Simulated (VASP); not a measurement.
Runs of VASP 6.6.1 on GaP. The structure is that of space group F-43m (No. 216), or close to it. The cells are those of the table. 

| cell | gap on the mesh (eV) | pressure (GPa) |
| --- | --- | --- |
| a = 3.814 Å, angles 60.0°, 2 atoms | 1.54 | (b) |
| a = 3.970 Å, angles 60.0°, 2 atoms | 1.11 | -4.0 |
| a = 3.893 Å, angles 60.0°, 2 atoms | 1.58 | -0.1 |
| a = 3.854 Å, angles 60.0°, 2 atoms | (a) | (c) |

Alike in all rows: task single point; level PBE; potentials or basis VASP PAW PBE potentials, release 64 (Ga_d, P); no spin polarisation; k mesh 12 × 12 × 12; cutoff (eV) 500; smearing gaussian 0.02 eV.

Question: Estimate the missing entries.

Answer: (a) 1.59; (b) 5.4; (c) 2.4.

Caveats: the cell stands under pressure (at least some runs); the cell stands under tension (at least some runs).

A k mesh can miss the band edges, and the runs leave out spin-orbit coupling on Ga.

Timing: 4 timed runs behind this (PBE single point; inputs of 2 atoms) needed 28 to 42 s of wall time each, on one MPI rank of Intel Xeon 8259CL. Launch command: `mpirun -np 1 vasp_std > vasp.out`. The hosts were shared with other jobs, which can slow a run.
